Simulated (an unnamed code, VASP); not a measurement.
# CdCl5 in VASP and in the unnamed code

```
Cl Cd
1.0
     3.96096    5.64076    0.00000
     3.96096   -5.64076    0.00000
     2.20666    0.00000   -8.01121
Cl Cd
10 2
Direct
  0.28850 0.71150 0.75000
  0.71150 0.28850 0.25000
  0.38180 0.25440 0.66350
  0.74560 0.61820 0.83650
  0.61820 0.74560 0.33650
  0.25440 0.38180 0.16350
  0.12340 0.86540 0.43760
  0.13460 0.87660 0.06240
  0.87660 0.13460 0.56240
  0.86540 0.12340 0.93760
  0.07170 0.92830 0.75000
  0.92830 0.07170 0.25000
```

Alike in both runs: task single point; functional r2SCAN; k mesh 4 × 4 × 3; occupations methfessel-paxton of order 1, width 0.0134 eV; no spin polarisation.

|  | VASP | unnamed code |
| --- | --- | --- |
| version | VASP 6.6.1 | unnamed code |
| potentials or method | VASP PAW PBE potentials, release 64 (Cl, Cd) | PAW plane waves |
| plane-wave cutoff (eV) | 520 | 500 |
| valence electrons in the cell | 94 | 110 |

The unnamed code gave:

```
pressure (GPa)                                                : -0.2
traceless stress, the component that is largest in VASP (GPa) : -0.59
rms of the force components (eV/Å)                            : 0.307
```

Q: What did VASP give for the same quantities?

A: Pressure (GPa): -0.1; traceless stress, the component that is largest in VASP (GPa): -0.64; rms of the force components (eV/Å): 0.331.

VASP's potentials were made for PBE, not for r2SCAN. Atom by atom the forces differ by 0.026 eV/Å (rms over components). The functional is the same, so the differences come from potentials, cutoffs and numerics. VASP's potentials hold 94 valence electrons a cell and the unnamed code's 110, so a difference there can come from the potentials and not from the codes.
